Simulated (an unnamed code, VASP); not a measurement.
## Re in VASP and in the unnamed code

```xyz
2
Lattice="2.7791 0.0000 0.0000 -1.3895 2.4068 0.0000 0.0000 0.0000 4.4877" Properties=species:S:1:pos:R:3 pbc="T T T"
Re    1.3895    0.8023    3.3658
Re    0.0000    1.6045    1.1219
```

Alike in both runs: task single point; functional BHLYP; k mesh 6 × 6 × 3; occupations fermi-dirac, width 0.05 eV; no spin polarisation.

|  | VASP | unnamed code |
| --- | --- | --- |
| version | VASP 6.6.1 | unnamed code |
| potentials or method | VASP PAW PBE potentials, release 64 (Re) | unnamed-code PAW |
| plane-wave cutoff (eV) | 520 | 420 |
| valence electrons in the cell | 14 | 30 |

|  | VASP | unnamed code | unnamed code less VASP |
| --- | --- | --- | --- |
| gap on the k mesh at the Fermi level (eV) | none | none | - |
| pressure (GPa) | -16.7 | -9.9 | +6.81 |
| traceless stress, the component that is largest in VASP (GPa) | -7.47 | -5.43 | +2.042 |

VASP's potentials were made for PBE, not for BHLYP. A gap of «none» marks a metal or a gap that the smearing closes. One of these differences is far larger than is usual between the two programs; its cause wasn't traced. VASP's potentials hold 14 valence electrons a cell and the unnamed code's 30, so a difference there can come from the potentials and not from the codes.

The k mesh is coarse, so the values compare programs but aren't converged. Spin-orbit coupling is off throughout.

Cost of the runs:

|  | VASP | unnamed code |
| --- | --- | --- |
| wall time | not given | 12 s |
| run on | 1 core | 2 threads |
| processor | AMD EPYC 9R14 (Zen 4) | Arm Neoverse V1 |
| launch command | `mpirun -np 1 vasp_std > vasp.out` | `dft run input.yaml --threads 2 --pin off --max-ram 5632MiB --backend cpu --events-out ev --progress --plain --runs-dir out` |

Each run was timed once on a shared host, so it is rough. A time includes anything else that the run computed. The unnamed code was a development build.
